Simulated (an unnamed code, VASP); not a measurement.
# Two plane-wave programs on NaCl

```
CELL_PARAMETERS angstrom
3.99462 0.00000 0.00000
-1.99731 3.45945 0.00000
0.00000 0.00000 6.90654
ATOMIC_POSITIONS crystal
Na 0.00000 0.00000 0.00000
Na 0.00000 0.00000 0.50000
Cl 0.33333 0.66667 0.25000
Cl 0.66667 0.33333 0.75000
```

Alike in both runs: task single point; functional PBE; k mesh 6 × 6 × 4; no spin polarisation.

|  | VASP | unnamed code |
| --- | --- | --- |
| version | VASP 6.6.1 | unnamed code |
| potentials or method | VASP PAW PBE potentials, release 64 (Na_pv, Cl) | plane waves, PAW |
| plane-wave cutoff (eV) | 520 | 420 |
| occupations | gaussian, width 0.01 eV | fixed |
| valence electrons in the cell | 28 | 32 |

|  | VASP | unnamed code | unnamed code less VASP |
| --- | --- | --- | --- |
| gap on the k mesh at the Fermi level (eV) | 4.79 | 4.79 | 0.000 |
| pressure (GPa) | -0.7 | -0.6 | +0.03 |

VASP's potentials hold 28 valence electrons a cell and the unnamed code's 32, so a difference there can come from the potentials and not from the codes.

How long it took:

|  | VASP | unnamed code |
| --- | --- | --- |
| wall time | not given | 1.3 s |
| run on | 1 core | 2 threads |
| processor | Intel Xeon 6975P-C (Granite Rapids) | Arm Neoverse V2 |
| launch command | `mpirun -np 1 vasp_std > vasp.out` | `dft run input.yaml --threads 2 --pin off --max-ram 2764MiB --backend cpu --events-out ev --progress --plain --runs-dir out` |

Each run was timed once on a host shared with other jobs, which can slow it. A run may also have computed things that aren't shown. The unnamed code was a development build. These times show the scale of the cost.
